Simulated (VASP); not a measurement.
# Cl (P4_2/ncm) in VASP: single point with r2SCAN

Aim: the single point of Cl with r2SCAN.

Everything below comes from runs of VASP 6.6.1. Logs are shortened: lines on timing, memory, paths and dates and some standing lists are left out, and cuts for length are marked.

### 1 The cell of the first run

The structure is tetragonal, space group P4_2/ncm (No. 138). The conventional cell has a = 12.549 Å, b = 12.549 Å, c = 5.011 Å, α = 90.00°, β = 90.00°, γ = 90.00°. Within 2.6 Å of Cl (site symmetry 1) lie 1 Cl at 2.00 Å.

### 2 Single point, r2SCAN

Input file POSCAR:

```
Cl
1.0
   12.5490252141      0.0000000000      0.0000000000
    0.0000000000     12.5490252141      0.0000000000
    0.0000000000      0.0000000000      5.0112725620
Cl
16
Direct
    0.0967989717      0.1762548536      0.1091672630
    0.3237451464      0.5967989717      0.6091672630
    0.9032010283      0.8237451464      0.1091672630
    0.6762548536      0.4032010283      0.6091672630
    0.5967989717      0.3237451464      0.8908327370
    0.8237451464      0.9032010283      0.3908327370
    0.4032010283      0.6762548536      0.8908327370
    0.1762548536      0.0967989717      0.3908327370
    0.4032010283      0.3237451464      0.3908327370
    0.1762548536      0.9032010283      0.8908327370
    0.5967989717      0.6762548536      0.3908327370
    0.8237451464      0.0967989717      0.8908327370
    0.9032010283      0.1762548536      0.6091672630
    0.6762548536      0.5967989717      0.1091672630
    0.0967989717      0.8237451464      0.6091672630
    0.3237451464      0.4032010283      0.1091672630
```

Input file INCAR.step1:

```
SYSTEM = Cl
PREC = Accurate
ENCUT = 520
ISMEAR = 0
SIGMA = 0.02
LREAL = Auto
LASPH = .TRUE.
NELM = 60
NBANDS = 70
GGA = PE
ALGO = Normal
EDIFF = 1E-4
LWAVE = .TRUE.
LCHARG = .FALSE.
```

Input file INCAR.step2:

```
SYSTEM = Cl
PREC = Accurate
ENCUT = 520
EDIFF = 1E-6
ISMEAR = 0
SIGMA = 0.02
LREAL = Auto
LASPH = .TRUE.
NELM = 60
ALGO = Normal
ISIF = 2
LWAVE = .FALSE.
LCHARG = .TRUE.
METAGGA = R2SCAN
LMIXTAU = .TRUE.
LELF = .TRUE.
LVHAR = .TRUE.
NBANDS = 70
ISTART = 1
```

Input file KPOINTS:

```
regular mesh
0
G
  2 2 6
  0 0 0
```

Potentials or basis: VASP PAW PBE potentials, release 64 (Cl).

Launch:

```console
cat potpaw_PBE.64/Cl/POTCAR > POTCAR
cp INCAR.step1 INCAR
mpirun -np 1 vasp_std > vasp.out
cp INCAR.step2 INCAR
mpirun -np 1 vasp_std > vasp.out
```

OUTCAR:

```text
SYSTEM = Cl
   PREC = Accurate
   ENCUT = 520
   EDIFF = 1E-6
   ISMEAR = 0
   LREAL = Auto
   LASPH = .TRUE.
   NELM = 60
   ISIF = 2
   METAGGA = R2SCAN
   ISTART = 1

 ion  position               nearest neighbor table
   1  0.097  0.176  0.109-   8 2.00
   2  0.324  0.597  0.609-   7 2.00
   3  0.903  0.824  0.109-   6 2.00
   4  0.676  0.403  0.609-   5 2.00
   5  0.597  0.324  0.891-   4 2.00
   6  0.824  0.903  0.391-   3 2.00
[... 8 lines left out ...]
  15  0.097  0.824  0.609-  10 2.00
  16  0.324  0.403  0.109-   9 2.00

  LATTYP: Found a simple tetragonal cell.
 ALAT       =    12.5490252141
 C/A-ratio  =     0.3993356039

  Lattice vectors:

 A1 = (  12.5490252141,   0.0000000000,   0.0000000000)
 A2 = (   0.0000000000,  12.5490252141,   0.0000000000)
 A3 = (   0.0000000000,   0.0000000000,   5.0112725620)

Analysis of symmetry for initial positions (statically):
=====================================================================
 Subroutine PRICEL returns:
 Original cell was already a primitive cell.

 Routine SETGRP: Setting up the symmetry group for a
 simple tetragonal supercell.

 Subroutine GETGRP returns: Found 16 space group operations
 (whereof  4 operations were pure point group operations)
 out of a pool of 16 trial point group operations.

The static configuration has the point symmetry S_4 .
 The point group associated with its full space group is D_4h.

Analysis of symmetry for dynamics (positions and initial velocities):
=====================================================================
 Subroutine PRICEL returns:
 Original cell was already a primitive cell.

 Routine SETGRP: Setting up the symmetry group for a
 simple tetragonal supercell.

 Subroutine GETGRP returns: Found 16 space group operations
 (whereof  4 operations were pure point group operations)
 out of a pool of 16 trial point group operations.

The dynamic configuration has the point symmetry S_4 .
 The point group associated with its full space group is D_4h.

 Subroutine INISYM returns: Found 16 space group operations
 (whereof  4 operations are pure point group operations),
 and found     1 'primitive' translations

----------------------------------------------------------------------------------------

                                     Primitive cell

  volume of cell :     789.1654

  direct lattice vectors                    reciprocal lattice vectors
    12.549025214  0.000000000  0.000000000     0.079687464  0.000000000  0.000000000
     0.000000000 12.549025214  0.000000000     0.000000000  0.079687464  0.000000000
     0.000000000  0.000000000  5.011272562     0.000000000  0.000000000  0.199550112

  length of vectors
    12.549025214 12.549025214  5.011272562     0.079687464  0.079687464  0.199550112

  position of ions in fractional coordinates (direct lattice)
     0.096798972  0.176254854  0.109167263
     0.323745146  0.596798972  0.609167263
     0.903201028  0.823745146  0.109167263
     0.676254854  0.403201028  0.609167263
     0.596798972  0.323745146  0.890832737
     0.823745146  0.903201028  0.390832737
[... 8 lines left out ...]
     0.096798972  0.823745146  0.609167263
     0.323745146  0.403201028  0.109167263

  ion indices of the primitive-cell ions
   primitive index   ion index
                 1           1
                 2           2
                 3           3
                 4           4
                 5           5
                 6           6
[... 8 lines left out ...]
                15          15
                16          16

----------------------------------------------------------------------------------------

 KPOINTS: regular mesh

Automatic generation of k-mesh.
 Grid dimensions read from file:
 generate k-points for:    2    2    6

 Generating k-lattice:

  Cartesian coordinates                     Fractional coordinates (reciprocal lattice)
     0.039843732  0.000000000  0.000000000     0.500000000  0.000000000  0.000000000
     0.000000000  0.039843732  0.000000000     0.000000000  0.500000000  0.000000000
     0.000000000  0.000000000  0.033258352     0.000000000  0.000000000  0.166666667

  Length of vectors
     0.039843732  0.039843732  0.033258352

  Shift w.r.t. Gamma in fractional coordinates (k-lattice)
     0.000000000  0.000000000  0.000000000

 Subroutine IBZKPT returns following result:
 ===========================================

 Found     12 irreducible k-points:

 Following reciprocal coordinates:
            Coordinates               Weight
  0.000000  0.000000  0.000000      1.000000
  0.500000  0.000000  0.000000      2.000000
  0.500000  0.500000  0.000000      1.000000
  0.000000  0.000000  0.166667      2.000000
  0.500000  0.000000  0.166667      4.000000
  0.500000  0.500000  0.166667      2.000000
  0.000000  0.000000  0.333333      2.000000
  0.500000  0.000000  0.333333      4.000000
  0.500000  0.500000  0.333333      2.000000
  0.000000  0.000000  0.500000      1.000000
  0.500000  0.000000  0.500000      2.000000
  0.500000  0.500000  0.500000      1.000000
   k-points           NKPTS =     12   k-points in BZ     NKDIM =     12   number of bands    NBANDS=     70
   number of dos      NEDOS =    301   number of ions     NIONS =     16
   total plane-waves  NPLWV = 368640
   dimension x,y,z NGX =    96 NGY =   96 NGZ =   40
   dimension x,y,z NGXF=   192 NGYF=  192 NGZF=   80
   ions per type =              16
   NGX,Y,Z   is equivalent  to a cutoff of  12.72, 12.72, 13.27 a.u.
   NGXF,Y,Z  is equivalent  to a cutoff of  25.44, 25.44, 26.54 a.u.
 SYSTEM =  Cl
   PREC   = accura    normal or accurate (medium, high low for compatibility)
   ISTART =      1    job   : 0-new  1-cont  2-samecut
   ICHARG =      0    charge: 1-file 2-atom 10-const
   ISPIN  =      1    spin polarized calculation?
   LNONCOLLINEAR =      F non collinear calculations
   LSORBIT =      F    spin-orbit coupling
   LASPH  =      T    aspherical Exc in radial PAW
   ENCUT  =  520.0 eV  38.22 Ry    6.18 a.u.  23.33 23.33  9.32*2*pi/ulx,y,z
   NELM   =     60;   NELMIN=  2; NELMDL=  0     # of ELM steps
   EDIFF  = 0.1E-05   stopping-criterion for ELM
   LREAL  =      T    real-space projection
   EDIFFG = 0.1E-04   stopping-criterion for IOM
   NSW    =      0    number of steps for IOM
   IBRION =     -1    ionic relax: 0-MD 1-quasi-New 2-CG
   NFREE  =      0    steps in history (QN), initial steepest desc. (CG)
   ISIF   =      2    stress and relaxation
   ISYM   =      2    0-nonsym 1-usesym 2-fastsym
   POTIM  = 0.5000    time-step for ionic-motion
   TEBEG  =    0.0;   TEEND  =   0.0 temperature during run
   PSTRESS=    0.0 pullay stress
   NELECT =     112.0000    total number of electrons
   NUPDOWN=      -1.0000    fix difference up-down
   EMIN   =  10.00;   EMAX   =-10.00  energy-range for DOS
   EFERMI =   0.00;   METHOD = LEGACY
   ISMEAR =     0;   SIGMA  =   0.02  broadening in eV -4-tet -1-fermi 0-gaus
   EFERMI_NEDOS =   21; number of points for ismear=-14 and -15
   IALGO  =     38    algorithm
   IMIX   =      4    mixing-type and parameters
     AMIX     =   0.40;   BMIX     =  1.00
     AMIX_MAG =   1.60;   BMIX_MAG =  1.00
  volume/ion in A,a.u.               =      49.32       332.85
  Fermi-wavevector in a.u.,A,eV,Ry     =   0.853935  1.613703  9.921437  0.729205
  Thomas-Fermi vector in A             =   1.970454
   LORBIT       =      0    0 simple, 1 ext, 2 COOP (PROOUT), +10 PAW based schemes
   METAGGA = R2SCAN    functional components
   LHFCALC =     F    Hartree Fock is set to
   AEXX    =    0.0000 exact exchange contribution
   IVDW    =     0    specifies the selected vdW correction
   LEPSILON=     F    determine dielectric tensor
   LRPA    =     F    only Hartree local field effects (RPA)
 non-spin polarized calculation
 Gauss-broadening in eV      SIGMA  =   0.02
  energy-cutoff  :      520.00
  volume of cell :      789.17
 maximum number of plane-waves:     21291
 NGX is ok and might be reduce to    96

 number of electron     112.0000003 magnetization

 Free energy of the ion-electron system (eV)
  ---------------------------------------------------
  ext. energy  EPLUGINS =         0.00000000
  ---------------------------------------------------
  free energy    TOTEN  =       -97.44283820 eV

  energy without entropy =      -97.44283820  energy(sigma->0) =      -97.44283820

 E-fermi :  -3.5213     XC(G=0):  -5.4041

 val. band max:       -3.6186642320   @ k =   0.5000   0.5000   0.0000
 cond. band min:      -0.4680948483   @ k =   0.0000   0.0000   0.3333
 fundamental gap:      3.1505693837
 Fermi energy:        -3.5212588718

 k-point     1 :       0.0000    0.0000    0.0000
  band No.  band energies     occupation
      1     -20.9149      2.00000
      2     -20.8910      2.00000
      3     -20.8175      2.00000
      4     -20.8175      2.00000
      5     -20.7930      2.00000
      6     -20.7930      2.00000
[... 60 lines left out ...]
     67       4.3321      0.00000
     68       4.3321      0.00000

 k-point     2 :       0.5000    0.0000    0.0000
  band No.  band energies     occupation
      1     -20.9044      2.00000
      2     -20.9044      2.00000
      3     -20.8069      2.00000
      4     -20.8069      2.00000
      5     -20.8038      2.00000
      6     -20.8038      2.00000
[... 60 lines left out ...]
     67       4.4234      0.00000
     68       4.4234      0.00000

 k-point     3 :       0.5000    0.5000    0.0000
  band No.  band energies     occupation
      1     -20.9037      2.00000
      2     -20.9037      2.00000
      3     -20.8175      2.00000
      4     -20.8175      2.00000
      5     -20.7930      2.00000
      6     -20.7930      2.00000
[... 628 lines left out ...]
     67       4.6737      0.00000
     68       4.6737      0.00000

 k-point    12 :       0.5000    0.5000    0.5000
  band No.  band energies     occupation
      1     -20.7958      2.00000
      2     -20.7958      2.00000
      3     -20.7923      2.00000
      4     -20.7923      2.00000
      5     -20.7719      2.00000
      6     -20.7719      2.00000
[... 60 lines left out ...]
     67       4.8153      0.00000
     68       4.8153      0.00000
 [bands above 68 left out]

------------------------ aborting loop because EDIFF is reached ----------------------------------------

  FORCE on cell =-STRESS in cart. coord.  units (eV):
  Direction    XX          YY          ZZ          XY          YZ          ZX
  --------------------------------------------------------------------------------------
  -------------------------------------------------------------------------------------
  Total       -0.9902795     -0.9902795     -1.8590780      0.0000000     -0.0000000     -0.0000000
  in kB       -2.0104827     -2.0104827     -3.7743327      0.0000000     -0.0000000     -0.0000000
  external PRESSURE =      -2.5984327 kB  Pullay stress =       0.0000000 kB

 VOLUME and BASIS-vectors are now :
 -----------------------------------------------------------------------------
  energy-cutoff  :      520.00
  volume of cell :      789.17
      direct lattice vectors                 reciprocal lattice vectors
    12.549025214  0.000000000  0.000000000     0.079687464  0.000000000  0.000000000
     0.000000000 12.549025214  0.000000000     0.000000000  0.079687464  0.000000000
     0.000000000  0.000000000  5.011272562     0.000000000  0.000000000  0.199550112

 POSITION                                       TOTAL-FORCE (eV/Angst)
 -----------------------------------------------------------------------------------
      1.21473      2.21183      0.54707         0.099991     -0.101703      0.141080
      4.06269      7.48925      3.05270         0.101703      0.099991      0.141080
     11.33429     10.33720      0.54707        -0.099991      0.101703      0.141080
      8.48634      5.05978      3.05270        -0.101703     -0.099991      0.141080
      7.48925      4.06269      4.46421         0.099991      0.101703     -0.141080
     10.33720     11.33429      1.95857         0.101703     -0.099991     -0.141080
[... 8 lines left out ...]
      1.21473     10.33720      3.05270         0.099991      0.101703      0.141080
      4.06269      5.05978      0.54707         0.101703     -0.099991      0.141080
 -----------------------------------------------------------------------------------
    total drift:                                0.000000     -0.000000      0.000000

  FREE ENERGIE OF THE ION-ELECTRON SYSTEM (eV)
  ---------------------------------------------------
  free  energy   TOTEN  =       -97.4428382045 eV

  energy  without entropy=      -97.4428382045  energy(sigma->0) =      -97.44283820
```

Wall time 46 min (1 thread of Oxide Virtual Turin-like, shared host); peak memory 1 GiB.

Results:

| Property | Result |
| --- | --- |
| Free energy | -97.4428 eV |
| Pressure | -0.3 GPa |
| Largest force | 0.201 eV/Å |
| Band gap on the k mesh | 3.15 eV (least direct gap 3.16 eV) |

Forces on the atoms (eV/Å):
```
Cl   0.100 -0.102  0.141
Cl   0.102  0.100  0.141
Cl  -0.100  0.102  0.141
Cl  -0.102 -0.100  0.141
Cl   0.100  0.102 -0.141
Cl   0.102 -0.100 -0.141
Cl  -0.100 -0.102 -0.141
Cl  -0.102  0.100 -0.141
Cl  -0.100  0.102 -0.141
Cl  -0.102 -0.100 -0.141
Cl   0.100 -0.102 -0.141
Cl   0.102  0.100 -0.141
Cl  -0.100 -0.102  0.141
Cl  -0.102  0.100  0.141
Cl   0.100  0.102  0.141
Cl   0.102 -0.100  0.141
```

Caveat: the PAW data sets were made with another functional, which shifts forces and pressure a little. A k mesh can miss the band edges.
